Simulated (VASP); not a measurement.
Here is a VASP 6.6.1 calculation.

Contents of INCAR:

```
ALGO = Normal
EDIFF = 1E-7
ENCUT = 520
GGA = PE
ISIF = 2
ISMEAR = 0
LASPH = T
LCHARG = F
LREAL = F
LWAVE = F
NBANDS = 24
NELM = 100
PREC = Accurate
SIGMA = 0.05
```

Contents of KPOINTS:

```
k-points
0
Gamma
  6 6 6
```

POSCAR

```
AuI3
1.0
    5.7678843622      0.0000000000      0.0000000000
    0.0000000000      5.7678843622      0.0000000000
    0.0000000000      0.0000000000      5.7678843622
Au I
1 3
Direct
    0.0000000000      0.0000000000      0.0000000000
    0.5000000000      0.0000000000      0.0000000000
    0.0000000000      0.0000000000      0.5000000000
    0.0000000000      0.5000000000      0.0000000000
```

Potentials or basis: VASP PAW PBE potentials, release 64 (Au, I).

Command:

```console
$ cat potpaw_PBE.64/Au/POTCAR potpaw_PBE.64/I/POTCAR > POTCAR
$ mpirun -np 1 vasp_std > vasp.out
```

(1) Predict the pressure.

(2) Predict the band gap on the k mesh.

Answers

(1) -1.0 GPa.

(2) zero (bands 16 and 17 overlap by 2.02 eV).

Caveat: spin-orbit coupling is left out, which moves the levels of the heavy elements.

Run time: the PBE single point behind this (4 atoms in its input) needed 56 s of wall time on one MPI rank of Intel Xeon 6975P-C (Granite Rapids). The host was shared with other jobs.
